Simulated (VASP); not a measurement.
Write the native input for VASP 6.6.1 that does the following.

```
Task                   : single point
Functional             : PBE
Dispersion             : D3(BJ)
Potentials or basis    : VASP PAW PBE potentials, release 64 (Mg, Se)
Cutoff                 : 520 eV
k mesh                 : 6 × 6 × 1
Occupations            : gaussian, width 0.02 eV
Spin                   : no spin polarisation
Dipole correction      : yes
Further INCAR settings : ALGO = Normal; EDIFF = 1e-06; NBANDS = 11; NELMDL = -8
```

The structure of MgSe lies in POSCAR:

```
MgSe
1.0
    4.6350000000      0.0000000000      0.0000000000
   -2.3175000000      4.0140277466      0.0000000000
    0.0000000000      0.0000000000     28.0000000000
Mg Se
1 1
Direct
    0.3333333333      0.6666666667      0.5076607143
    0.6666666667      0.3333333333      0.4923392857
```

One way to write it, as run:

INCAR

```
SYSTEM = MgSe
PREC = Accurate
ENCUT = 520
EDIFF = 1E-6
ISMEAR = 0
SIGMA = 0.02
LREAL = .False.
LASPH = .True.
NELM = 120
ALGO = Normal
ISIF = 2
LWAVE = .False.
LCHARG = .False.
LDIPOL = .True.
IDIPOL = 3
DIPOL = 0.5 0.5 0.500
GGA = PE
IVDW = 12
NBANDS = 11
GGA_COMPAT = .False.
NELMDL = -8
```

KPOINTS

```
Automatic mesh
0
Gamma
  6 6 1
  0 0 0
```

Potentials or basis: VASP PAW PBE potentials, release 64 (Mg, Se).

The run is started by

```console
$ cat potpaw_PBE.64/Mg/POTCAR potpaw_PBE.64/Se/POTCAR > POTCAR
$ mpirun -np 1 vasp_std > vasp.out
```

It gave:

| Quantity | Value |
| --- | --- |
| Largest force | 0.566 eV/Å |
| Band gap on the k mesh | 1.86 eV (least direct gap 2.32 eV) |
| Dispersion energy per atom | -0.098 eV |

Wall time 88 s on 1 thread of Intel(R) Xeon(R) Processor (Emerald Rapids), on a shared host, peak memory 0.57 GiB.
